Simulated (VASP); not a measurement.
# Tl3S in VASP: settings compared, part 2 of 2

VASP 6.6.1.

## Step 5: Single point, r2SCAN

Contents of POSCAR:

```
Tl3S
1.0
   -2.3509700000      2.3509700000      5.1428010000
    2.3509700000     -2.3509700000      5.1428010000
    2.3509700000      2.3509700000     -5.1428010000
Tl S
3 1
Direct
    0.5000000000      0.5000000000      0.0000000000
    0.2500000000      0.7500000000      0.5000000000
    0.7500000000      0.2500000000      0.5000000000
    0.0000000000      0.0000000000      0.0000000000
```

Contents of INCAR.step1:

```
PREC = Accurate ; ENCUT = 520
ISMEAR = 1 ; SIGMA = 0.1
LREAL = False ; LASPH = True
NELM = 100 ; NBANDS = 30
GGA = PE ; ALGO = Normal
EDIFF = 1E-4 ; LWAVE = True
LCHARG = False
```

Contents of INCAR.step2:

```
PREC = Accurate ; ENCUT = 520
EDIFF = 1E-7 ; ISMEAR = 1
SIGMA = 0.1 ; LREAL = False
LASPH = True ; NELM = 100
ALGO = Normal ; ISIF = 2
LWAVE = False ; LCHARG = False
METAGGA = R2SCAN ; LMIXTAU = True
NBANDS = 30 ; ISTART = 1
```

Contents of KPOINTS:

```
regular mesh
0
Gamma
  7 7 7
```

Potentials or basis: VASP PAW PBE potentials, release 64 (Tl_d, S).

Started as:

```console
cat potpaw_PBE.64/Tl_d/POTCAR potpaw_PBE.64/S/POTCAR > POTCAR
cp INCAR.step1 INCAR
mpirun -np 1 vasp_std > vasp.out
cp INCAR.step2 INCAR
mpirun -np 1 vasp_std > vasp.out
```

OUTCAR:

```text
PREC = Accurate
   ENCUT = 520
   EDIFF = 1E-7
   ISMEAR = 1
   LREAL = False
   LASPH = True
   NELM = 100
   ISIF = 2
   METAGGA = R2SCAN
   ISTART = 1

 ion  position               nearest neighbor table
   1  0.500  0.500  0.000-   4 3.32   4 3.32   4 3.32   4 3.32   2 3.48   2 3.48   3 3.48   3 3.48
                             3 3.48   2 3.48   3 3.48   2 3.48
   2  0.250  0.750  0.500-   3 3.32   3 3.32   3 3.32   3 3.32   1 3.48   1 3.48   1 3.48   1 3.48

   3  0.750  0.250  0.500-   2 3.32   2 3.32   2 3.32   2 3.32   1 3.48   1 3.48   1 3.48   1 3.48

   4  0.000  0.000  0.000-   1 3.32   1 3.32   1 3.32   1 3.32

  LATTYP: Found a body centered tetragonal cell.
 ALAT       =     4.7019400000
 C/A-ratio  =     2.1875230224

  Lattice vectors:

 A1 = (  -2.3509700000,   2.3509700000,   5.1428010000)
 A2 = (   2.3509700000,  -2.3509700000,   5.1428010000)
 A3 = (   2.3509700000,   2.3509700000,  -5.1428010000)

Analysis of symmetry for initial positions (statically):
=====================================================================
 Subroutine PRICEL returns:
[... 170 lines left out ...]
  ext. energy  EPLUGINS =         0.00000000
  ---------------------------------------------------
  free energy    TOTEN  =      -168.19417159 eV

  energy without entropy =     -168.18999412  energy(sigma->0) =     -168.19277910

 E-fermi :   5.4131     XC(G=0): -10.2691

 val. band max:        5.4072101488   @ k =  -0.4286   0.4286   0.1429
 cond. band min:       5.4288116420   @ k =   0.4286   0.0000  -0.0000
 fundamental gap:      0.0216014932
 Fermi energy:         5.4130918632

 k-point     1 :       0.0000    0.0000    0.0000
  band No.  band energies     occupation
      1      -7.2243      2.00000
      2      -7.2232      2.00000
      3      -7.0114      2.00000
      4      -6.8991      2.00000
      5      -6.8075      2.00000
      6      -6.8075      2.00000
[... 781 lines left out ...]
     29      11.8390      0.00000
     30      12.8084      0.00000

 [... further k-points ...]
[... 5 lines left out ...]
  --------------------------------------------------------------------------------------
  -------------------------------------------------------------------------------------
  Total       -0.6916221     -0.6916221     -0.8301140      0.0000000      0.0000000      0.0000000
  in kB       -9.7459805     -9.7459805    -11.6975378      0.0000000      0.0000000      0.0000000
  external PRESSURE =     -10.3964996 kB  Pullay stress =       0.0000000 kB

 VOLUME and BASIS-vectors are now :
 -----------------------------------------------------------------------------
  energy-cutoff  :      520.00
  volume of cell :      113.70
      direct lattice vectors                 reciprocal lattice vectors
    -2.350970000  2.350970000  5.142801000     0.000000000  0.212678171  0.097223284
     2.350970000 -2.350970000  5.142801000     0.212678171  0.000000000  0.097223284
     2.350970000  2.350970000 -5.142801000     0.212678171  0.212678171  0.000000000

 POSITION                                       TOTAL-FORCE (eV/Angst)
 -----------------------------------------------------------------------------------
      0.00000      0.00000      5.14280        -0.000000      0.000000     -0.000000
      2.35097      0.00000      2.57140        -0.000000      0.000000      0.000000
      0.00000      2.35097      2.57140         0.000000     -0.000000     -0.000000
      0.00000      0.00000      0.00000        -0.000000      0.000000     -0.000000
 -----------------------------------------------------------------------------------
    total drift:                                0.000000     -0.000000      0.000000

  FREE ENERGIE OF THE ION-ELECTRON SYSTEM (eV)
  ---------------------------------------------------
  free  energy   TOTEN  =      -168.1941715887 eV

  energy  without entropy=     -168.1899941154  energy(sigma->0) =     -168.19277910
```

OUTCAR.step1:

```text
PREC = Accurate
   ENCUT = 520
   ISMEAR = 1
   LREAL = False
   LASPH = True
[... 1024 lines left out ...]
      0.00000      0.00000      5.14280        -0.000000      0.000000      0.000000
      2.35097      0.00000      2.57140        -0.000000     -0.000000     -0.000000
      0.00000      2.35097      2.57140         0.000000     -0.000000     -0.000000
      0.00000      0.00000      0.00000        -0.000000      0.000000      0.000000
 -----------------------------------------------------------------------------------
    total drift:                                0.000000     -0.000000      0.000000

  FREE ENERGIE OF THE ION-ELECTRON SYSTEM (eV)
  ---------------------------------------------------
  free  energy   TOTEN  =       -11.2139094128 eV

  energy  without entropy=      -11.2093296209  energy(sigma->0) =      -11.21238282
```

It took 6.6 min on 1 thread of Intel Xeon 6975P-C (Granite Rapids), shared host; peak memory 0.41 GiB.

What came out:

```yaml
Free_energy: -168.1942 eV
Pressure: -1.0 GPa
Band_gap_on_the_k_mesh: zero (an odd number of electrons rules out a gap without spin polarisation)
```

Levels at points of the mesh, in eV from the Fermi level:
```
           k point  band 19  band 20  band 21  band 22  band 23  band 24  band 25  band 26
(0.00, 0.00, 0.00)    -3.24    -3.16    -2.08    -2.08     0.45     0.45     0.66     2.81
```

Caveat: the PAW data sets were made with another functional, which shifts forces and pressure a little; spin-orbit coupling is left out, which moves the levels of the heavy elements.

## Step 6: Single point, PBE (atoms moved at random)

Contents of INCAR:

```
SYSTEM = Tl3S
PREC     = Accurate       ! precision mode
ENCUT    = 520            ! plane-wave cutoff, eV
EDIFF    = 1E-7           ! SCF threshold, eV
ISMEAR   = -1             ! smearing method
SIGMA    = 0.05           ! smearing width, eV
LREAL    = .FALSE.        ! projectors in reciprocal space
LASPH    = .TRUE.         ! aspherical terms in the spheres
NELM     = 60             ! most SCF steps
ALGO     = Normal         ! electronic algorithm
ISIF     = 2              ! what is computed and relaxed
LWAVE    = .FALSE.        ! write WAVECAR
LCHARG   = .TRUE.         ! write CHGCAR
GGA      = PE             ! functional
LELF     = .TRUE.         ! ELF
LVHAR    = .TRUE.       
NBANDS   = 30             ! bands
LUSENCCL = .FALSE.
```

Contents of KPOINTS:

```
regular mesh
0
G
  8 8 8
  0 0 0
```

Contents of POSCAR:

```
Tl3S
1.0
   -2.3509700000      2.3509700000      5.1428010000
    2.3509700000     -2.3509700000      5.1428010000
    2.3509700000      2.3509700000     -5.1428010000
Tl S
3 1
Direct
    0.4937310000      0.5068150000      0.0017980000
    0.2532220000      0.7625890000      0.5120600000
    0.7582310000      0.2461470000      0.5082550000
    0.0042780000     -0.0067530000     -0.0022640000
```

Potentials or basis: VASP PAW PBE potentials, release 64 (Tl_d, S).

Started as:

```console
cat potpaw_PBE.64/Tl_d/POTCAR potpaw_PBE.64/S/POTCAR > POTCAR
mpirun -np 1 vasp_std > vasp.out
```

OUTCAR:

```text
SYSTEM = Tl3S
   PREC = Accurate
   ENCUT = 520
   EDIFF = 1E-7
   ISMEAR = -1
   LREAL = .FALSE.
   LASPH = .TRUE.
   NELM = 60
   ISIF = 2
   GGA = PE

 ion  position               nearest neighbor table
   1  0.494  0.507  0.002-   4 3.24   4 3.31   4 3.34   4 3.40   3 3.44   3 3.45   2 3.45   2 3.48
                             2 3.48   3 3.50   2 3.53   3 3.54
   2  0.253  0.763  0.512-   3 3.25   3 3.31   3 3.34   3 3.40   4 3.44   1 3.45   4 3.46   1 3.48
                             1 3.48   1 3.53
   3  0.758  0.246  0.508-   2 3.25   2 3.31   2 3.34   2 3.40   1 3.44   1 3.45   4 3.45   1 3.50
                             1 3.54
   4  0.004  0.993  0.998-   1 3.24   1 3.31   1 3.34   1 3.40   2 3.44   3 3.45   2 3.46

  LATTYP: Found a body centered tetragonal cell.
 ALAT       =     4.7019400000
 C/A-ratio  =     2.1875230224

  Lattice vectors:

 A1 = (  -2.3509700000,   2.3509700000,   5.1428010000)
 A2 = (   2.3509700000,  -2.3509700000,   5.1428010000)
 A3 = (   2.3509700000,   2.3509700000,  -5.1428010000)

Analysis of symmetry for initial positions (statically):
=====================================================================
 Subroutine PRICEL returns:
 Original cell was already a primitive cell.

 Routine SETGRP: Setting up the symmetry group for a
 body centered tetragonal supercell.

 Subroutine GETGRP returns: Found  1 space group operations
 (whereof  1 operations were pure point group operations)
 out of a pool of 16 trial point group operations.

The static configuration has the point symmetry C_1 .

Analysis of symmetry for dynamics (positions and initial velocities):
=====================================================================
 Subroutine PRICEL returns:
 Original cell was already a primitive cell.

 Routine SETGRP: Setting up the symmetry group for a
 body centered tetragonal supercell.

 Subroutine GETGRP returns: Found  1 space group operations
 (whereof  1 operations were pure point group operations)
 out of a pool of 16 trial point group operations.

The dynamic configuration has the point symmetry C_1 .

 Subroutine INISYM returns: Found  1 space group operations
 (whereof  1 operations are pure point group operations),
 and found     1 'primitive' translations

----------------------------------------------------------------------------------------

                                     Primitive cell

  volume of cell :     113.6983

  direct lattice vectors                    reciprocal lattice vectors
    -2.350970000  2.350970000  5.142801000     0.000000000  0.212678171  0.097223284
     2.350970000 -2.350970000  5.142801000     0.212678171  0.000000000  0.097223284
     2.350970000  2.350970000 -5.142801000     0.212678171  0.212678171  0.000000000

  length of vectors
     6.123930275  6.123930275  6.123930275     0.233846897  0.233846897  0.300772354

  position of ions in fractional coordinates (direct lattice)
     0.493731000  0.506815000  0.001798000
     0.253222000  0.762589000  0.512060000
     0.758231000  0.246147000  0.508255000
     0.004278000  0.993247000  0.997736000

  ion indices of the primitive-cell ions
   primitive index   ion index
                 1           1
                 2           2
                 3           3
                 4           4

----------------------------------------------------------------------------------------

 KPOINTS: regular mesh

Automatic generation of k-mesh.
 Grid dimensions read from file:
 generate k-points for:    8    8    8

 Generating k-lattice:

  Cartesian coordinates                     Fractional coordinates (reciprocal lattice)
     0.000000000  0.026584771  0.012152910     0.125000000  0.000000000  0.000000000
     0.026584771  0.000000000  0.012152910     0.000000000  0.125000000  0.000000000
     0.026584771  0.026584771  0.000000000     0.000000000  0.000000000  0.125000000

  Length of vectors
     0.029230862  0.029230862  0.037596544

  Shift w.r.t. Gamma in fractional coordinates (k-lattice)
     0.000000000  0.000000000  0.000000000

 Subroutine IBZKPT returns following result:
 ===========================================

 Found    260 irreducible k-points:

 Following reciprocal coordinates:
            Coordinates               Weight
  0.000000  0.000000  0.000000      1.000000
  0.125000  0.000000  0.000000      2.000000
  0.000000  0.125000  0.000000      2.000000
  0.000000  0.125000 -0.125000      2.000000
  0.125000  0.000000 -0.125000      2.000000
  0.250000  0.000000  0.000000      2.000000
[... 16 lines left out ...]
  0.000000  0.375000 -0.125000      2.000000
  0.125000  0.250000 -0.375000      2.000000
 [... further k-points ...]
   k-points           NKPTS =    260   k-points in BZ     NKDIM =    260   number of bands    NBANDS=     30
   number of dos      NEDOS =    301   number of ions     NIONS =      4
   total plane-waves  NPLWV = 110592
   dimension x,y,z NGX =    48 NGY =   48 NGZ =   48
   dimension x,y,z NGXF=    96 NGYF=   96 NGZF=   96
   ions per type =               3   1
   NGX,Y,Z   is equivalent  to a cutoff of  13.03, 13.03, 13.03 a.u.
   NGXF,Y,Z  is equivalent  to a cutoff of  26.06, 26.06, 26.06 a.u.
 SYSTEM =  Tl3S
   PREC   = accura    normal or accurate (medium, high low for compatibility)
   ISTART =      0    job   : 0-new  1-cont  2-samecut
   ICHARG =      2    charge: 1-file 2-atom 10-const
   ISPIN  =      1    spin polarized calculation?
   LNONCOLLINEAR =      F non collinear calculations
   LSORBIT =      F    spin-orbit coupling
   LASPH  =      T    aspherical Exc in radial PAW
   ENCUT  =  520.0 eV  38.22 Ry    6.18 a.u.  11.39 11.39 11.39*2*pi/ulx,y,z
   NELM   =     60;   NELMIN=  2; NELMDL= -5     # of ELM steps
   EDIFF  = 0.1E-06   stopping-criterion for ELM
   LREAL  =      F    real-space projection
   EDIFFG = 0.1E-05   stopping-criterion for IOM
   NSW    =      0    number of steps for IOM
   IBRION =     -1    ionic relax: 0-MD 1-quasi-New 2-CG
   NFREE  =      0    steps in history (QN), initial steepest desc. (CG)
   ISIF   =      2    stress and relaxation
   ISYM   =      2    0-nonsym 1-usesym 2-fastsym
   POTIM  = 0.5000    time-step for ionic-motion
   TEBEG  =    0.0;   TEEND  =   0.0 temperature during run
   PSTRESS=    0.0 pullay stress
   NELECT =      45.0000    total number of electrons
   NUPDOWN=      -1.0000    fix difference up-down
   EMIN   =  10.00;   EMAX   =-10.00  energy-range for DOS
   EFERMI =   0.00;   METHOD = LEGACY
   ISMEAR =    -1;   SIGMA  =   0.05  broadening in eV -4-tet -1-fermi 0-gaus
   EFERMI_NEDOS =   21; number of points for ismear=-14 and -15
   IALGO  =     38    algorithm
   IMIX   =      4    mixing-type and parameters
     AMIX     =   0.40;   BMIX     =  1.00
     AMIX_MAG =   1.60;   BMIX_MAG =  1.00
  volume/ion in A,a.u.               =      28.42       191.82
  Fermi-wavevector in a.u.,A,eV,Ry     =   1.201972  2.271398 19.656838  1.444737
  Thomas-Fermi vector in A             =   2.337766
   LORBIT       =      0    0 simple, 1 ext, 2 COOP (PROOUT), +10 PAW based schemes
   GGA     = PE    functional components
   LHFCALC =     F    Hartree Fock is set to
   AEXX    =    0.0000 exact exchange contribution
   IVDW    =     0    specifies the selected vdW correction
   LEPSILON=     F    determine dielectric tensor
   LRPA    =     F    only Hartree local field effects (RPA)
 non-spin polarized calculation
  energy-cutoff  :      520.00
  volume of cell :      113.70
 maximum number of plane-waves:      3083
 NGX is ok and might be reduce to    48
   NGX = 23   NGY = 23   NGZ = 23

 number of electron      45.0000000 magnetization

 Free energy of the ion-electron system (eV)
  ---------------------------------------------------
  ext. energy  EPLUGINS =         0.00000000
  ---------------------------------------------------
  free energy    TOTEN  =       -11.21456240 eV

  energy without entropy =      -11.20479675  energy(sigma->0) =      -11.20967958

 E-fermi :   5.3907     XC(G=0):  -9.7421

 val. band max:        5.3901460114   @ k =   0.1250   0.0000  -0.1250
 cond. band min:       5.3980068552   @ k =  -0.2500   0.1250   0.5000
 fundamental gap:      0.0078608438
 Fermi energy:         5.3907203592

 k-point     1 :       0.0000    0.0000    0.0000
  band No.  band energies     occupation
      1      -6.6054      2.00000
      2      -6.5728      2.00000
      3      -6.3688      2.00000
      4      -6.2720      2.00000
      5      -6.1733      2.00000
      6      -6.1693      2.00000
[... 781 lines left out ...]
     29      10.8711      0.00000
     30      12.4047      0.00000

 [... further k-points ...]
[... 5 lines left out ...]
  --------------------------------------------------------------------------------------
  -------------------------------------------------------------------------------------
  Total        0.1199436     -0.0354588      0.0499551     -0.0343711      0.0697713      0.0999657
  in kB        1.6901833     -0.4996666      0.7039411     -0.4843403      0.9831814      1.4086644
  external PRESSURE =       0.6314860 kB  Pullay stress =       0.0000000 kB

 VOLUME and BASIS-vectors are now :
 -----------------------------------------------------------------------------
  energy-cutoff  :      520.00
  volume of cell :      113.70
      direct lattice vectors                 reciprocal lattice vectors
    -2.350970000  2.350970000  5.142801000     0.000000000  0.212678171  0.097223284
     2.350970000 -2.350970000  5.142801000     0.212678171  0.000000000  0.097223284
     2.350970000  2.350970000 -5.142801000     0.212678171  0.212678171  0.000000000

 POSITION                                       TOTAL-FORCE (eV/Angst)
 -----------------------------------------------------------------------------------
      0.03499     -0.02653      5.13636        -0.002340      0.028873      0.019919
      2.40134      0.00633      2.59069        -0.101068      0.062115     -0.008528
     -0.00900      2.39879      2.55146         0.127033     -0.095563     -0.009289
      4.67068      0.02061     -0.00109        -0.023624      0.004574     -0.002102
 -----------------------------------------------------------------------------------
    total drift:                               -0.000150      0.000014      0.000093

  FREE ENERGIE OF THE ION-ELECTRON SYSTEM (eV)
  ---------------------------------------------------
  free  energy   TOTEN  =       -11.2145624015 eV

  energy  without entropy=      -11.2047967546  energy(sigma->0) =      -11.20967958
```

Wall time 20 min (1 × NVIDIA H100 80GB with 1 thread of Intel Xeon Platinum 8481C at 2.70GHz (Sapphire Rapids), shared host); peak memory 1.8 GiB.

Results:

```
Free energy            : -11.2146 eV
Pressure               : 0.1 GPa
Largest force          : 0.159 eV/Å
Band gap on the k mesh : zero (an odd number of electrons rules out a gap without spin polarisation)
```

Forces on the atoms (eV/Å):
```
Tl  -0.002  0.029  0.020
Tl  -0.101  0.062 -0.009
Tl   0.127 -0.096 -0.009
S   -0.024  0.005 -0.002
```

Levels at points of the mesh, in eV from the Fermi level:
```tsv
k point	band 19	band 20	band 21	band 22	band 23	band 24	band 25	band 26	band 27	band 28
(0.00, 0.00, 0.00)	-3.04	-2.91	-1.88	-1.86	0.43	0.46	0.72	2.65	3.94	4.01
(0.50, 0.00, 0.00)	-4.69	-1.49	-1.45	-0.56	-0.13	1.38	2.65	3.42	3.82	4.00
(0.00, 0.50, 0.00)	-4.72	-1.51	-1.43	-0.55	-0.19	1.40	2.66	3.51	3.88	3.90
(0.00, 0.50, 0.50)	-4.72	-1.50	-1.41	-0.58	-0.20	1.48	2.60	3.25	3.80	4.03
(0.50, 0.00, 0.50)	-4.76	-1.53	-1.38	-0.57	-0.30	1.55	2.59	3.25	3.87	3.93
(0.50, 0.50, 0.00)	-5.27	-3.45	-3.22	-1.43	-0.29	-0.22	2.21	3.04	5.16	5.26
(0.00, 0.00, 0.50)	-5.28	-3.44	-3.22	-1.43	-0.29	-0.22	2.22	3.04	5.14	5.26
(0.50, 0.50, 0.50)	-3.10	-2.50	-2.48	-0.67	1.29	1.32	3.39	4.38	4.66	5.62
```

Caveat: the cell differs from its parent crystal (atoms moved at random); spin-orbit coupling is left out, which moves the levels of the heavy elements.

## Step 7: The runs side by side

| level | cell | k mesh | smearing | gap on the mesh (eV) | pressure (GPa) |
| --- | --- | --- | --- | --- | --- |
| PBE | as given, atomic positions A | 7 × 7 × 7 | methfessel-paxton 0.05 eV | none | 0.0 |
| r2SCAN | as given, atomic positions A | 7 × 7 × 7 | methfessel-paxton 0.1 eV | none | -1.0 |
| PBE | as given, atomic positions B | 8 × 8 × 8 | fermi-dirac 0.05 eV | none | 0.1 |

Alike in all rows: task single point; potentials or basis VASP PAW PBE potentials, release 64 (Tl_d, S); no spin polarisation; cutoff (eV) 520.

Caveats: spin-orbit coupling is left out, which moves the levels of the heavy elements; the PAW data sets were made with another functional, which shifts forces and pressure a little (at least some runs).

Total energies depend on the potentials used, so only differences within one code and one set of settings carry meaning.

The gap in the log of VASP goes by the Fermi energy; the results here count the filled bands.